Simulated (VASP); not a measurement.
## WSeS: single point with r2SCAN+rVV10

The system is WSeS, a slab with vacuum.

```
CELL_PARAMETERS angstrom
3.20151 0.00000 0.00000
-1.60076 2.77259 0.00000
0.00000 0.00000 24.54000
ATOMIC_POSITIONS crystal
S 0.33333 0.66667 0.56164
W 0.00000 0.00000 0.62443
Se 0.33333 0.66667 0.69408
```

| Property | Result |
| --- | --- |
| Program | VASP 6.6.1 |
| Task | single point |
| Functional | r2SCAN |
| Dispersion | rVV10 |
| Potentials or basis | VASP PAW PBE potentials, release 64 (S, W_sv, Se) |
| Cutoff | 440 eV |
| k mesh | 12 × 12 × 1 |
| Occupations | gaussian, width 0.04 eV |
| Spin | no spin polarisation |

```json
{
  "Largest force": "0.083 eV/Å",
  "Band gap on the k mesh": "1.97 eV (least direct gap 2.00 eV)"
}
```

Forces in eV/Å, atoms in the order of the input:
```
S    0.000  0.000 -0.040
W    0.000  0.000 -0.044
Se   0.000  0.000  0.083
```

Levels at points of the mesh, in eV from the valence-band top:
| k point | band 9 | band 10 | band 11 | band 12 | band 13 | band 14 | band 15 | band 16 | band 17 | band 18 |
| --- | --- | --- | --- | --- | --- | --- | --- | --- | --- | --- |
| (0.00, 0.00, 0.00) | -2.81 | -2.48 | -1.29 | -1.29 | -0.18 | 3.21 | 3.21 | 3.46 | 3.46 | 5.01 |
| (0.50, 0.00, 0.00) | -4.53 | -3.39 | -2.36 | -1.04 | -1.01 | 2.98 | 3.27 | 4.26 | 4.93 | 5.37 |

It took 5.4 min on 1 thread of Intel(R) Xeon(R) 6975P-C (Granite Rapids), with other jobs on the host, peak memory 0.7 GiB.

Caveat: the PAW data sets were made with another functional, which shifts forces and pressure a little; spin-orbit coupling is left out, which moves the levels of the heavy elements.
